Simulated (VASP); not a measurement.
# Dy2Fe3Si2 in VASP: single point with RPBE

Aim: the single point of Dy2Fe3Si2 with RPBE.

All numbers are computed with VASP 6.6.1; they aren't measurements. Logs are shortened: lines on timing, memory, paths and dates and some standing lists are left out, and cuts for length are marked.

### Step 1. The cell of the first run

The cell holds a disordered packing, 7 atoms: a = 4.931 Å, b = 5.315 Å, c = 5.063 Å, α = 96.37°, β = 100.81°, γ = 99.39°.

### Step 2. Single point, RPBE

Input file POSCAR:

```
Dy2Fe3Si2
1.0
    4.9115380000     -0.4073780000     -0.1468450000
   -0.4583990000      5.2420860000     -0.7493250000
   -0.7972110000      0.0752580000      4.9992060000
Si Fe Dy
2 3 2
Direct
    0.7774370000      0.6478000000      0.9320470000
    0.3551250000      0.3783240000      0.5257000000
    0.1547510000      0.8635400000      0.3203750000
    0.6989690000      0.6621940000      0.4005400000
    0.2416550000      0.6168470000      0.8984060000
    0.8362020000      0.1977510000      0.5711980000
    0.4358610000      0.1567860000      0.9898290000
```

Input file INCAR.step1:

```
SYSTEM = Dy2Fe3Si2
  ALGO = Normal
  EDIFF = 1E-6
  ENCUT = 520
  GGA = RP
  ISIF = 2
  ISMEAR = -1
  LASPH = .TRUE.
  LCHARG = .TRUE.
  LMAXMIX = 6
  LREAL = .FALSE.
  LWAVE = .FALSE.
  NBANDS = 45
  NELM = 80
  PREC = Accurate
  SIGMA = 0.1
```

Input file KPOINTS.step1:

```
Automatic mesh
0
Gamma
  4 4 4
  0 0.5 0.5
```

Input file INCAR.step2:

```
SYSTEM = Dy2Fe3Si2
  ALGO = Normal
  EDIFF = 1E-6
  ENCUT = 520
  GGA = RP
  ICHARG = 11
  ISIF = 2
  ISMEAR = -5
  LASPH = .TRUE.
  LCHARG = .FALSE.
  LMAXMIX = 6
  LORBIT = 10
  LREAL = .FALSE.
  LWAVE = .FALSE.
  NBANDS = 45
  NEDOS = 2001
  NELM = 80
  PREC = Accurate
  SIGMA = 0.1
```

Input file KPOINTS.step2:

```
k-points
0
G
  6 6 6
  0 0 0
```

Potentials or basis: VASP PAW PBE potentials, release 64 (Si, Fe, Dy).

The run is started by

```console
cat potpaw_PBE.64/Si/POTCAR potpaw_PBE.64/Fe/POTCAR potpaw_PBE.64/Dy/POTCAR > POTCAR
cp INCAR.step1 INCAR
cp KPOINTS.step1 KPOINTS
mpirun -np 1 vasp_std > vasp.out
cp INCAR.step2 INCAR
cp KPOINTS.step2 KPOINTS
mpirun -np 1 vasp_std > vasp.out
```

OUTCAR:

```text
SYSTEM = Dy2Fe3Si2
   EDIFF = 1E-6
   ENCUT = 520
   GGA = RP
   ICHARG = 11
   ISIF = 2
   ISMEAR = -5
   LASPH = .TRUE.
   LORBIT = 10
   LREAL = .FALSE.
   NELM = 80
   PREC = Accurate

 ion  position               nearest neighbor table
   1  0.777  0.648  0.932-   5 2.36   3 2.46   4 2.47   5 2.59   4 2.66   2 2.72   6 2.93   7 2.94

   2  0.355  0.378  0.526-   4 2.31   5 2.36   6 2.64   6 2.68   1 2.72   7 2.74   3 2.76   7 2.96
                             3 3.12
   3  0.155  0.864  0.320-   4 2.45   1 2.46   5 2.52   2 2.76   7 2.81   6 2.90   4 3.02   2 3.12

   4  0.699  0.662  0.401-   2 2.31   3 2.45   1 2.47   1 2.66   6 2.81   6 2.85   3 3.02   5 3.02
                             7 3.14
   5  0.242  0.617  0.898-   1 2.36   2 2.36   3 2.52   1 2.59   7 2.82   7 2.83   6 2.86   4 3.02

   6  0.836  0.198  0.571-   2 2.64   2 2.68   4 2.81   4 2.85   5 2.86   3 2.90   1 2.93   7 3.16
                             7 3.19   7 3.35
   7  0.436  0.157  0.990-   2 2.74   3 2.81   5 2.82   5 2.83   1 2.94   2 2.96   4 3.14   6 3.16
                             6 3.19   6 3.35

  LATTYP: Found a triclinic cell.
 ALAT       =     5.0629309471
 B/A-ratio  =     1.5210453500
 C/A-ratio  =     1.8033420247
 COS(alpha) =     0.0004509153
 COS(beta)  =     0.5178748516
 COS(gamma) =     0.7774829914

  Lattice vectors:

 A1 = (  -0.7972110000,   0.0752580000,   4.9992060000)
 A2 = (  -5.7087490000,   0.4826360000,   5.1460510000)
 A3 = (   4.5727260000,  -5.5742060000,   5.6016860000)

Analysis of symmetry for initial positions (statically):
=====================================================================
 Subroutine PRICEL returns:
 Original cell was already a primitive cell.

 Routine SETGRP: Setting up the symmetry group for a
 triclinic supercell.

 Subroutine GETGRP returns: Found  1 space group operations
 (whereof  1 operations were pure point group operations)
 out of a pool of  2 trial point group operations.

The static configuration has the point symmetry C_1 .

Analysis of symmetry for dynamics (positions and initial velocities):
=====================================================================
 Subroutine PRICEL returns:
 Original cell was already a primitive cell.

 Routine SETGRP: Setting up the symmetry group for a
 triclinic supercell.

 Subroutine GETGRP returns: Found  1 space group operations
 (whereof  1 operations were pure point group operations)
 out of a pool of  2 trial point group operations.

The dynamic configuration has the point symmetry C_1 .

 Subroutine INISYM returns: Found  1 space group operations
 (whereof  1 operations are pure point group operations),
 and found     1 'primitive' translations

----------------------------------------------------------------------------------------

                                     Primitive cell

  volume of cell :     127.2045

  direct lattice vectors                    reciprocal lattice vectors
     4.911538000 -0.407378000 -0.146845000     0.206460099  0.022711464  0.032581783
    -0.458399000  5.242086000 -0.749325000     0.015923295  0.192105762 -0.000352710
    -0.797211000  0.075258000  4.999206000     0.008451213  0.029461622  0.200935944

  length of vectors
     4.930590818  5.315174807  5.062930947     0.210245465  0.192764882  0.203260089

  position of ions in fractional coordinates (direct lattice)
     0.777437000  0.647800000  0.932047000
     0.355125000  0.378324000  0.525700000
     0.154751000  0.863540000  0.320375000
     0.698969000  0.662194000  0.400540000
     0.241655000  0.616847000  0.898406000
     0.836202000  0.197751000  0.571198000
     0.435861000  0.156786000  0.989829000

  ion indices of the primitive-cell ions
   primitive index   ion index
                 1           1
                 2           2
                 3           3
                 4           4
                 5           5
                 6           6
                 7           7

----------------------------------------------------------------------------------------

 KPOINTS: k-points

Automatic generation of k-mesh.
 Grid dimensions read from file:
 generate k-points for:    6    6    6

 Generating k-lattice:

  Cartesian coordinates                     Fractional coordinates (reciprocal lattice)
     0.034410017  0.003785244  0.005430297     0.166666667  0.000000000 -0.000000000
     0.002653882  0.032017627 -0.000058785     0.000000000  0.166666667 -0.000000000
     0.001408536  0.004910270  0.033489324     0.000000000 -0.000000000  0.166666667

  Length of vectors
     0.035040911  0.032127480  0.033876682

  Shift w.r.t. Gamma in fractional coordinates (k-lattice)
     0.000000000  0.000000000  0.000000000

 TETIRR: Found    648 inequivalent tetrahedra from     1296

 Subroutine IBZKPT returns following result:
 ===========================================

 Found    112 irreducible k-points:

 Following reciprocal coordinates:
            Coordinates               Weight
  0.000000  0.000000  0.000000      1.000000
  0.166667 -0.000000  0.000000      2.000000
  0.333333 -0.000000  0.000000      2.000000
  0.500000 -0.000000  0.000000      1.000000
  0.000000  0.166667  0.000000      2.000000
  0.166667  0.166667 -0.000000      2.000000
[... 16 lines left out ...]
  0.333333 -0.000000  0.166667      2.000000
  0.500000 -0.000000  0.166667      2.000000
 [... further k-points ...]
   k-points           NKPTS =    112   k-points in BZ     NKDIM =    112   number of bands    NBANDS=     45
   number of dos      NEDOS =   2001   number of ions     NIONS =      7
   total plane-waves  NPLWV =  64000
   dimension x,y,z NGX =    40 NGY =   40 NGZ =   40
   dimension x,y,z NGXF=    80 NGYF=   80 NGZF=   80
   ions per type =               2   3   2
   NGX,Y,Z   is equivalent  to a cutoff of  13.49, 12.51, 13.13 a.u.
   NGXF,Y,Z  is equivalent  to a cutoff of  26.97, 25.02, 26.27 a.u.
 SYSTEM =  Dy2Fe3Si2
   PREC   = accura    normal or accurate (medium, high low for compatibility)
   ISTART =      0    job   : 0-new  1-cont  2-samecut
   ICHARG =     11    charge: 1-file 2-atom 10-const
   ISPIN  =      1    spin polarized calculation?
   LNONCOLLINEAR =      F non collinear calculations
   LSORBIT =      F    spin-orbit coupling
   LASPH  =      T    aspherical Exc in radial PAW
   ENCUT  =  520.0 eV  38.22 Ry    6.18 a.u.   9.17  9.88  9.41*2*pi/ulx,y,z
   NELM   =     80;   NELMIN=  2; NELMDL=  0     # of ELM steps
   EDIFF  = 0.1E-05   stopping-criterion for ELM
   LREAL  =      F    real-space projection
   EDIFFG = 0.1E-04   stopping-criterion for IOM
   NSW    =      0    number of steps for IOM
   IBRION =     -1    ionic relax: 0-MD 1-quasi-New 2-CG
   NFREE  =      0    steps in history (QN), initial steepest desc. (CG)
   ISIF   =      2    stress and relaxation
   ISYM   =      2    0-nonsym 1-usesym 2-fastsym
   POTIM  = 0.5000    time-step for ionic-motion
   TEBEG  =    0.0;   TEEND  =   0.0 temperature during run
   PSTRESS=    0.0 pullay stress
   NELECT =      72.0000    total number of electrons
   NUPDOWN=      -1.0000    fix difference up-down
   EMIN   =  10.00;   EMAX   =-10.00  energy-range for DOS
   EFERMI =   0.00;   METHOD = LEGACY
   ISMEAR =    -5;   SIGMA  =   0.10  broadening in eV -4-tet -1-fermi 0-gaus
   EFERMI_NEDOS =   21; number of points for ismear=-14 and -15
   IALGO  =     38    algorithm
   IMIX   =      4    mixing-type and parameters
     AMIX     =   0.40;   BMIX     =  1.00
     AMIX_MAG =   1.60;   BMIX_MAG =  1.00
  volume/ion in A,a.u.               =      18.17       122.63
  Fermi-wavevector in a.u.,A,eV,Ry     =   1.354206  2.559079 24.951377  1.833874
  Thomas-Fermi vector in A             =   2.481397
   LORBIT       =     10    0 simple, 1 ext, 2 COOP (PROOUT), +10 PAW based schemes
   GGA     = RP    functional components
   LHFCALC =     F    Hartree Fock is set to
   AEXX    =    0.0000 exact exchange contribution
   IVDW    =     0    specifies the selected vdW correction
   LEPSILON=     F    determine dielectric tensor
   LRPA    =     F    only Hartree local field effects (RPA)
 non-spin polarized calculation
 Fermi weights with tetrahedron method with Bloechl corrections
  energy-cutoff  :      520.00
  volume of cell :      127.20
 maximum number of plane-waves:      3445
 NGX is ok and might be reduce to    40

 number of electron      71.9999996 magnetization

 Free energy of the ion-electron system (eV)
  ---------------------------------------------------
  ext. energy  EPLUGINS =         0.00000000
  ---------------------------------------------------
  free energy    TOTEN  =       -39.00311990 eV

  energy without entropy =      -39.00311990  energy(sigma->0) =      -39.00311990

 E-fermi :   4.6514     XC(G=0): -11.0020

 val. band max:        4.6530739160   @ k =   0.1667   0.1667   0.5000
 cond. band min:       4.6492268348   @ k =   0.5000   0.3333   0.3333
 fundamental gap:     -0.0038470813
 Fermi energy:         4.6513543380

 k-point     1 :       0.0000    0.0000    0.0000
  band No.  band energies     occupation
      1     -40.1851      2.00000
      2     -40.0550      2.00000
      3     -16.8706      2.00000
      4     -16.7599      2.00000
      5     -16.4739      2.00000
      6     -16.2730      2.00000
[... 37 lines left out ...]
     44       5.4130      0.00000
     45       5.6425      0.00000
[... 1063 lines left out ...]
      5     -16.4299      2.00000
      6     -16.3485      2.00000
[... 37 lines left out ...]
     44       5.5657      0.00000
     45       5.8264      0.00000

 [... further k-points ...]

------------------------ aborting loop because EDIFF is reached ----------------------------------------

  FORCE on cell =-STRESS in cart. coord.  units (eV):
  Direction    XX          YY          ZZ          XY          YZ          ZX
  --------------------------------------------------------------------------------------
  -------------------------------------------------------------------------------------
  Total      -43.6728539    -44.3568144    -47.6970764     -0.2848251     -5.3136833     -2.0135380
  in kB     -550.0720357   -558.6867135   -600.7582649     -3.5874533    -66.9273555    -25.3610850
  external PRESSURE =    -569.8390047 kB  Pullay stress =       0.0000000 kB

 VOLUME and BASIS-vectors are now :
 -----------------------------------------------------------------------------
  energy-cutoff  :      520.00
  volume of cell :      127.20
      direct lattice vectors                 reciprocal lattice vectors
     4.911538000 -0.407378000 -0.146845000     0.206460099  0.022711464  0.032581783
    -0.458399000  5.242086000 -0.749325000     0.015923295  0.192105762 -0.000352710
    -0.797211000  0.075258000  4.999206000     0.008451213  0.029461622  0.200935944

 POSITION                                       TOTAL-FORCE (eV/Angst)
 -----------------------------------------------------------------------------------
      2.77842      3.14926      4.05992        -0.326999      0.994755     -0.034268
      1.15169      1.87810      2.29245        -0.185218      0.805451     -1.233290
      0.10881      4.48782      0.93182         0.291722     -0.266488      0.528512
      2.81015      3.21668      1.40354         0.194796      0.368015     -0.508305
      0.18792      3.20273      3.99361         0.444792      0.330465      0.213469
      3.56102      0.73896      2.58456        -0.269286     -1.155093      0.265664
      1.27977      0.71882      4.76687        -0.149806     -1.077106      0.768218
 -----------------------------------------------------------------------------------
    total drift:                               -0.041769     -0.337599     -0.026772

  FREE ENERGIE OF THE ION-ELECTRON SYSTEM (eV)
  ---------------------------------------------------
  free  energy   TOTEN  =       -39.0031198991 eV

  energy  without entropy=      -39.0031198991  energy(sigma->0) =      -39.00311990

 total charge

# of ion       s       p       d       f       tot
--------------------------------------------------
    1        0.755   0.831   0.000   0.000   1.586
    2        0.798   0.892   0.000   0.000   1.690
    3        0.402   0.315   6.119   0.000   6.836
    4        0.423   0.369   6.200   0.000   6.992
    5        0.430   0.375   6.237   0.000   7.042
    6        2.131   5.883   0.603   9.661  18.278
    7        2.118   5.869   0.544   9.766  18.298
--------------------------------------------------
tot          7.057  14.534  19.703  19.427  60.721
```

Run time: 40 min. Hardware: 1 thread of Intel Xeon Platinum 8259CL at 2.50GHz (Skylake/Cascade Lake), shared host; peak memory 0.7 GiB.

Results:

* Valence electrons inside the program's atomic spheres: Si 1.59, 1.69; Fe 6.84, 6.99, 7.04; Dy 18.28, 18.30

Levels at points of the mesh, in eV from the Fermi level:
```csv
k point,band 34,band 35,band 36,band 37,band 38,band 39
"(0.00, 0.00, 0.00)",-0.08,-0.05,0.00,0.01,0.04,0.08
"(0.50, 0.00, 0.00)",-0.04,0.00,0.02,0.02,0.04,0.08
"(0.00, 0.50, 0.00)",-0.07,-0.04,-0.03,0.01,0.04,0.05
"(0.50, 0.50, 0.00)",-0.07,-0.04,-0.02,-0.01,0.04,0.06
"(0.00, 0.00, 0.50)",-0.04,-0.03,0.00,0.02,0.03,0.09
"(0.50, 0.00, 0.50)",-0.04,-0.01,0.02,0.03,0.06,0.15
"(0.00, 0.50, 0.50)",-0.07,-0.06,-0.03,-0.02,0.01,0.02
"(0.50, 0.50, 0.50)",-0.09,-0.05,-0.03,0.00,0.01,0.05
```

Caveat: the PAW data sets were made with another functional, which shifts forces and pressure a little; spin-orbit coupling is left out, which moves the levels of the heavy elements; the run has no spin polarisation; semilocal functionals describe open f shells poorly, which spoils levels, moments and volumes.
